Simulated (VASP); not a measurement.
# C in VASP: further runs

Runs on C. Level: PBE-based screened hybrid with 25 % exact exchange. Tasks: single point.

All numbers are computed with VASP 6.6.1; they aren't measurements. Logs are shortened: lines on timing, memory, paths and dates and some standing lists are left out, and cuts for length are marked.

### Step 1. The cell of the first run

The cell holds a slab with vacuum, 4 atoms: a = 2.456 Å, b = 2.456 Å, c = 24.134 Å, α = 90.00°, β = 90.00°, γ = 120.00°.

### Step 2. Single point, PBE-based screened hybrid with 25 % exact exchange

The input, POSCAR:

```
C
1.0
    2.4562275060      0.0000000000      0.0000000000
   -1.2281137530      2.1271554177      0.0000000000
    0.0000000000      0.0000000000     24.1339601687
C
4
Direct
    0.6666666667      0.3333333333      0.5704754400
    0.3333333333      0.6666666667      0.4295245600
    0.0000000000      0.0000000000      0.4295312300
    0.0000000000      0.0000000000      0.5704687700
```

The input, INCAR.step1:

```
PREC = Accurate ; ENCUT = 520
EDIFF = 1E-5 ; ISMEAR = -1
SIGMA = 0.05 ; LREAL = False
LASPH = True ; NELM = 80
ALGO = Normal ; ISIF = 2
LWAVE = True ; LCHARG = False
GGA = PE ; NBANDS = 16
```

The input, INCAR.step2:

```
PREC = Accurate ; ENCUT = 520
EDIFF = 1E-6 ; ISMEAR = -1
SIGMA = 0.05 ; LREAL = False
LASPH = True ; NELM = 80
ALGO = Normal ; ISIF = 2
LWAVE = False ; LCHARG = False
GGA = PE ; LHFCALC = True
AEXX = 0.25 ; HFSCREEN = 0.4
PRECFOCK = Normal ; ISTART = 1
NBANDS = 16
```

The input, KPOINTS:

```
regular mesh
0
Gamma
  6 6 1
```

Potentials or basis: VASP PAW PBE potentials, release 64 (C).

Started as:

```
$ cat potpaw_PBE.64/C/POTCAR > POTCAR
$ cp INCAR.step1 INCAR
$ mpirun -np 1 vasp_std > vasp.out
$ cp INCAR.step2 INCAR
$ mpirun -np 1 vasp_std > vasp.out
```

OUTCAR:

```text
PREC = Accurate
   ENCUT = 520
   EDIFF = 1E-6
   ISMEAR = -1
   LREAL = False
   LASPH = True
   NELM = 80
   ISIF = 2
   GGA = PE
   LHFCALC = True
   AEXX = 0.25
   HFSCREEN = 0.4
   PRECFOCK = Normal
   ISTART = 1

 ion  position               nearest neighbor table
   1  0.667  0.333  0.570-   4 1.42   4 1.42   4 1.42
   2  0.333  0.667  0.430-   3 1.42   3 1.42   3 1.42
   3  0.000  0.000  0.430-   2 1.42   2 1.42   2 1.42
   4  0.000  0.000  0.570-   1 1.42   1 1.42   1 1.42

  LATTYP: Found a hexagonal cell.
 ALAT       =     2.4562275060
 C/A-ratio  =     9.8256208392

  Lattice vectors:

 A1 = (   2.4562275060,   0.0000000000,   0.0000000000)
 A2 = (  -1.2281137530,   2.1271554177,   0.0000000000)
 A3 = (   0.0000000000,   0.0000000000,  24.1339601687)

Analysis of symmetry for initial positions (statically):
=====================================================================
 Subroutine PRICEL returns:
 Original cell was already a primitive cell.

 Routine SETGRP: Setting up the symmetry group for a
 hexagonal supercell.

 Subroutine GETGRP returns: Found 12 space group operations
 (whereof 12 operations were pure point group operations)
 out of a pool of 24 trial point group operations.

The static configuration has the point symmetry D_3d.

Analysis of symmetry for dynamics (positions and initial velocities):
=====================================================================
 Subroutine PRICEL returns:
 Original cell was already a primitive cell.

 Routine SETGRP: Setting up the symmetry group for a
 hexagonal supercell.

 Subroutine GETGRP returns: Found 12 space group operations
 (whereof 12 operations were pure point group operations)
 out of a pool of 24 trial point group operations.

The dynamic configuration has the point symmetry D_3d.

 Subroutine INISYM returns: Found 12 space group operations
 (whereof 12 operations are pure point group operations),
 and found     1 'primitive' translations

----------------------------------------------------------------------------------------

                                     Primitive cell

  volume of cell :     126.0946

  direct lattice vectors                    reciprocal lattice vectors
     2.456227506  0.000000000  0.000000000     0.407128410  0.235055697  0.000000000
    -1.228113753  2.127155418  0.000000000     0.000000000  0.470111395  0.000000000
     0.000000000  0.000000000 24.133960169     0.000000000  0.000000000  0.041435388

  length of vectors
     2.456227506  2.456227506 24.133960169     0.470111395  0.470111395  0.041435388

  position of ions in fractional coordinates (direct lattice)
     0.666666667  0.333333333  0.570475440
     0.333333333  0.666666667  0.429524560
     0.000000000  0.000000000  0.429531230
     0.000000000  0.000000000  0.570468770

  ion indices of the primitive-cell ions
   primitive index   ion index
                 1           1
                 2           2
                 3           3
                 4           4

----------------------------------------------------------------------------------------

 KPOINTS: regular mesh

Automatic generation of k-mesh.
 Grid dimensions read from file:
 generate k-points for:    6    6    1

 Generating k-lattice:

  Cartesian coordinates                     Fractional coordinates (reciprocal lattice)
     0.067854735  0.039175950  0.000000000     0.166666667  0.000000000  0.000000000
     0.000000000  0.078351899  0.000000000     0.000000000  0.166666667  0.000000000
     0.000000000  0.000000000  0.041435388     0.000000000  0.000000000  1.000000000

  Length of vectors
     0.078351899  0.078351899  0.041435388

  Shift w.r.t. Gamma in fractional coordinates (k-lattice)
     0.000000000  0.000000000  0.000000000

 Subroutine IBZKPT returns following result:
 ===========================================

 Found      7 irreducible k-points:

 Following reciprocal coordinates:
            Coordinates               Weight
  0.000000  0.000000  0.000000      1.000000
  0.166667 -0.000000  0.000000      6.000000
  0.333333 -0.000000  0.000000      6.000000
  0.500000 -0.000000  0.000000      3.000000
  0.166667  0.166667  0.000000      6.000000
  0.333333  0.166667  0.000000     12.000000
  0.333333  0.333333  0.000000      2.000000
   k-points           NKPTS =      7   k-points in BZ     NKDIM =     36   number of bands    NBANDS=     16
   number of dos      NEDOS =    301   number of ions     NIONS =      4
   total plane-waves  NPLWV =  58320
   dimension x,y,z NGX =    18 NGY =   18 NGZ =  180
   dimension x,y,z NGXF=    36 NGYF=   36 NGZF=  360
   ions per type =               4
   NGX,Y,Z   is equivalent  to a cutoff of  12.18, 12.18, 12.40 a.u.
   NGXF,Y,Z  is equivalent  to a cutoff of  24.37, 24.37, 24.80 a.u.
 SYSTEM =  unknown system
   PREC   = accura    normal or accurate (medium, high low for compatibility)
   ISTART =      1    job   : 0-new  1-cont  2-samecut
   ICHARG =      0    charge: 1-file 2-atom 10-const
   ISPIN  =      1    spin polarized calculation?
   LNONCOLLINEAR =      F non collinear calculations
   LSORBIT =      F    spin-orbit coupling
   LASPH  =      T    aspherical Exc in radial PAW
   ENCUT  =  520.0 eV  38.22 Ry    6.18 a.u.   4.57  4.57 44.87*2*pi/ulx,y,z
   NELM   =     80;   NELMIN=  2; NELMDL=  0     # of ELM steps
   EDIFF  = 0.1E-05   stopping-criterion for ELM
   LREAL  =      F    real-space projection
   EDIFFG = 0.1E-04   stopping-criterion for IOM
   NSW    =      0    number of steps for IOM
   IBRION =     -1    ionic relax: 0-MD 1-quasi-New 2-CG
   NFREE  =      0    steps in history (QN), initial steepest desc. (CG)
   ISIF   =      2    stress and relaxation
   ISYM   =      3    0-nonsym 1-usesym 2-fastsym
   POTIM  = 0.5000    time-step for ionic-motion
   TEBEG  =    0.0;   TEEND  =   0.0 temperature during run
   PSTRESS=    0.0 pullay stress
   NELECT =      16.0000    total number of electrons
   NUPDOWN=      -1.0000    fix difference up-down
   EMIN   =  10.00;   EMAX   =-10.00  energy-range for DOS
   EFERMI =   0.00;   METHOD = LEGACY
   ISMEAR =    -1;   SIGMA  =   0.05  broadening in eV -4-tet -1-fermi 0-gaus
   EFERMI_NEDOS =   21; number of points for ismear=-14 and -15
   IALGO  =     38    algorithm
   IMIX   =      1    mixing-type and parameters
     AMIX     =   0.40;   BMIX     =  1.00
     AMIX_MAG =   1.60;   BMIX_MAG =  1.00
  volume/ion in A,a.u.               =      31.52       212.73
  Fermi-wavevector in a.u.,A,eV,Ry     =   0.822652  1.554586  9.207823  0.676756
  Thomas-Fermi vector in A             =   1.934024
   LORBIT       =      0    0 simple, 1 ext, 2 COOP (PROOUT), +10 PAW based schemes
   GGA     = PE    functional components
   LHFCALC =     T    Hartree Fock is set to
   PRECFOCK=normal    Normal, Fast or Accurate (Low or Medium for compatibility)
   ENCUT4O =  -1.0   cutoff for four orbital integrals eV
   NKREDX  =     1    reduce k-point grid by
   NKREDY  =     1    reduce k-point grid by
   NKREDZ  =     1    reduce k-point grid by
   AEXX    =    0.2500 exact exchange contribution
   HFSCREEN=    0.4000 screening length (either q_TF or 0.3 A-1)
   HFSCREENC=   0.4000 screening length for correlation (either q_TF or 0.3 A-1)
   ENCUTFOCK=  -1.0 apply spherical cutoff to Coloumb kernel
   IVDW    =     0    specifies the selected vdW correction
   LEPSILON=     F    determine dielectric tensor
   LRPA    =     F    only Hartree local field effects (RPA)
 non-spin polarized calculation
  energy-cutoff  :      520.00
  volume of cell :      126.09
 maximum number of plane-waves:      3452
  NGX = 14; NGY = 14; NGZ =140

 number of electron      15.9999996 magnetization

 Free energy of the ion-electron system (eV)
  ---------------------------------------------------
  ext. energy  EPLUGINS =         0.00000000
  ---------------------------------------------------
  free energy    TOTEN  =       -40.64951334 eV

  energy without entropy =      -40.64172335  energy(sigma->0) =      -40.64561835

 E-fermi :  -1.7728     XC(G=0):  -2.7612

 val. band max:       -1.7728799126   @ k =   0.3333   0.3333   0.0000
 cond. band min:      -1.4126210035   @ k =   0.3333   0.3333   0.0000
 fundamental gap:      0.3602589091
 Fermi energy:        -1.7728261510

 k-point     1 :       0.0000    0.0000    0.0000
  band No.  band energies     occupation
      1     -23.5846      2.00000
      2     -23.4448      2.00000
      3     -10.8048      2.00000
      4      -9.8415      2.00000
      5      -5.5220      2.00000
      6      -5.5220      2.00000
      7      -5.5135      2.00000
      8      -5.5135      2.00000
      9       1.7588      0.00000
     10       2.1506      0.00000
     11       2.7000      0.00000
     12       3.3859      0.00000
     13       3.8495      0.00000
     14       5.2341      0.00000
     15       5.2666      0.00000
     16       7.1214      0.00000

 k-point     2 :       0.1667   -0.0000    0.0000
  band No.  band energies     occupation
      1     -22.8648      2.00000
      2     -22.7307      2.00000
      3      -9.9226      2.00000
      4      -8.9826      2.00000
      5      -7.9969      2.00000
      6      -7.9676      2.00000
      7      -6.7379      2.00000
      8      -6.7194      2.00000
      9       2.6561      0.00000
     10       3.0556      0.00000
     11       3.6199      0.00000
     12       4.3010      0.00000
     13       4.7459      0.00000
     14       6.0829      0.00000
     15       6.1689      0.00000
     16       7.2037      0.00000

 k-point     3 :       0.3333   -0.0000    0.0000
  band No.  band energies     occupation
      1     -20.7424      2.00000
      2     -20.6249      2.00000
      3     -12.6973      2.00000
      4     -12.6360      2.00000
      5      -8.4888      2.00000
      6      -8.4647      2.00000
      7      -7.3931      2.00000
      8      -6.5524      2.00000
      9       3.4710      0.00000
     10       3.9566      0.00000
     11       5.3320      0.00000
     12       5.7849      0.00000
     13       6.3695      0.00000
     14       6.4993      0.00000
     15       6.6538      0.00000
     16       7.0585      0.00000

 k-point     4 :       0.5000   -0.0000    0.0000
  band No.  band energies     occupation
      1     -17.8316      2.00000
      2     -17.7787      2.00000
      3     -16.5966      2.00000
      4     -16.5583      2.00000
      5      -9.1817      2.00000
      6      -9.1562      2.00000
      7      -4.6522      2.00000
      8      -4.2899      2.00000
      9      -0.0394      0.00000
     10       0.3272      0.00000
     11       6.1299      0.00000
     12       6.3229      0.00000
     13       9.6707      0.00000
     14       9.7552      0.00000
     15      10.1893      0.00000
     16      10.2249      0.00000

 k-point     5 :       0.1667    0.1667    0.0000
  band No.  band energies     occupation
      1     -21.4433      2.00000
      2     -21.3203      2.00000
      3     -10.6591      2.00000
      4     -10.6337      2.00000
      5      -9.1465      2.00000
      6      -9.1283      2.00000
      7      -8.2031      2.00000
      8      -7.3191      2.00000
      9       4.4477      0.00000
     10       4.8538      0.00000
     11       5.2510      0.00000
     12       5.4598      0.00000
     13       5.5048      0.00000
     14       6.1281      0.00000
     15       6.5322      0.00000
     16       7.7621      0.00000

 k-point     6 :       0.3333    0.1667    0.0000
  band No.  band energies     occupation
      1     -18.7142      2.00000
      2     -18.6140      2.00000
      3     -14.6444      2.00000
      4     -14.5772      2.00000
      5     -10.9384      2.00000
      6     -10.8973      2.00000
      7      -5.1052      2.00000
      8      -4.4269      2.00000
      9       0.8680      0.00000
     10       1.2657      0.00000
     11       7.9711      0.00000
     12       8.3300      0.00000
     13       8.9030      0.00000
     14       9.0917      0.00000
     15       9.1736      0.00000
     16       9.7365      0.00000

 k-point     7 :       0.3333    0.3333    0.0000
  band No.  band energies     occupation
      1     -15.9961      2.00000
      2     -15.9494      2.00000
      3     -15.9494      2.00000
      4     -15.9070      2.00000
      5     -13.5986      2.00000
      6     -13.5986      2.00000
      7      -2.1058      1.99744
      8      -1.7729      1.00054
      9      -1.7729      1.00054
     10      -1.4126      0.00149
     11       9.1110      0.00000
     12       9.1110      0.00000
     13      11.4311      0.00000
     14      11.6823      0.00000
     15      11.6823      0.00000
     16      12.5331      0.00000

------------------------ aborting loop because EDIFF is reached ----------------------------------------

  FORCE on cell =-STRESS in cart. coord.  units (eV):
  Direction    XX          YY          ZZ          XY          YZ          ZX
  --------------------------------------------------------------------------------------
  -------------------------------------------------------------------------------------
  Total       -0.2661635     -0.2661635      0.1059050      0.0000000      0.0000000      0.0000000
  in kB       -3.3819149     -3.3819149      1.3456451      0.0000000      0.0000000      0.0000000
  external PRESSURE =      -1.8060615 kB  Pullay stress =       0.0000000 kB

 VOLUME and BASIS-vectors are now :
 -----------------------------------------------------------------------------
  energy-cutoff  :      520.00
  volume of cell :      126.09
      direct lattice vectors                 reciprocal lattice vectors
     2.456227506  0.000000000  0.000000000     0.407128410  0.235055697  0.000000000
    -1.228113753  2.127155418  0.000000000     0.000000000  0.470111395  0.000000000
     0.000000000  0.000000000 24.133960169     0.000000000  0.000000000  0.041435388

 POSITION                                       TOTAL-FORCE (eV/Angst)
 -----------------------------------------------------------------------------------
      1.22811      0.70905     13.76783        -0.000000      0.000000      0.056304
     -0.00000      1.41810     10.36613         0.000000     -0.000000     -0.056304
      0.00000      0.00000     10.36629        -0.000000     -0.000000      0.016054
      0.00000      0.00000     13.76767         0.000000      0.000000     -0.016054
 -----------------------------------------------------------------------------------
    total drift:                               -0.000000     -0.000000      0.000000

  FREE ENERGIE OF THE ION-ELECTRON SYSTEM (eV)
  ---------------------------------------------------
  free  energy   TOTEN  =       -40.6495133430 eV

  energy  without entropy=      -40.6417233491  energy(sigma->0) =      -40.64561835
```

It took 12 min on 1 thread of Intel Xeon Platinum 8375C at 2.90GHz (Ice Lake), shared host; peak memory 0.32 GiB.

Results:

```yaml
Free_energy: -40.6495 eV
Largest_force: 0.056 eV/Å
Band_gap_on_the_k_mesh: zero (filled and empty bands touch)
```

Forces on the atoms (eV/Å):
```
C    0.000  0.000  0.056
C    0.000  0.000 -0.056
C    0.000  0.000  0.016
C    0.000  0.000 -0.016
```

Caveat: the k points lie up to 0.49 Å⁻¹ apart; there is no dipole correction, which matters where the two faces differ; the PAW data sets were made with another functional, which shifts forces and pressure a little.

(Continued in part 2 of 2.)

The gap in the log of VASP goes by the Fermi energy; the results here count the filled bands.